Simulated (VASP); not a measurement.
Mg2Se, 6 atoms in the cell. Symmetry: P4_2/nmc, No. 137, tetragonal system. Conventional cell: a = 4.549 Å, b = 4.549 Å, c = 6.549 Å, α = 90.00°, β = 90.00°, γ = 90.00°. Within 3.5 Å of Mg (site symmetry 2mm) lie 4 Se at 2.63 to 2.99 Å and 6 Mg at 3.27 Å. Within 3.5 Å of Se (site symmetry -4m2) lie 8 Mg at 2.63 to 2.99 Å. 

| Property | Result |
| --- | --- |
| Program | VASP 6.6.1 |
| Task | single point |
| Functional | PBE |
| Potentials or basis | VASP PAW PBE potentials, release 64 (Mg, Se) |
| Cutoff | 520 eV |
| k mesh | 4 × 4 × 4 |
| Occupations | gaussian, width 0.1 eV |
| Spin | no spin polarisation |
| Dipole correction | no |
| Further INCAR settings | ALGO = Normal; EDIFF = 1e-06; NBANDS = 19 |

Potentials or basis: VASP PAW PBE potentials, release 64 (Mg, Se).

Launch:

```sh
$ cat potpaw_PBE.64/Mg/POTCAR potpaw_PBE.64/Se/POTCAR > POTCAR
$ mpirun -np 1 vasp_std > vasp.out
```

Hardware: 1 thread of Intel(R) Xeon(R) Platinum 8488C (Sapphire Rapids), with other jobs on the host.

**Question.** Estimate the wall time of this run.

**Answer.** It took 36 s on 1 thread of Intel(R) Xeon(R) Platinum 8488C (Sapphire Rapids), on a shared host, peak memory 0.25 GiB. Counts: scf iterations 13, k points 18.
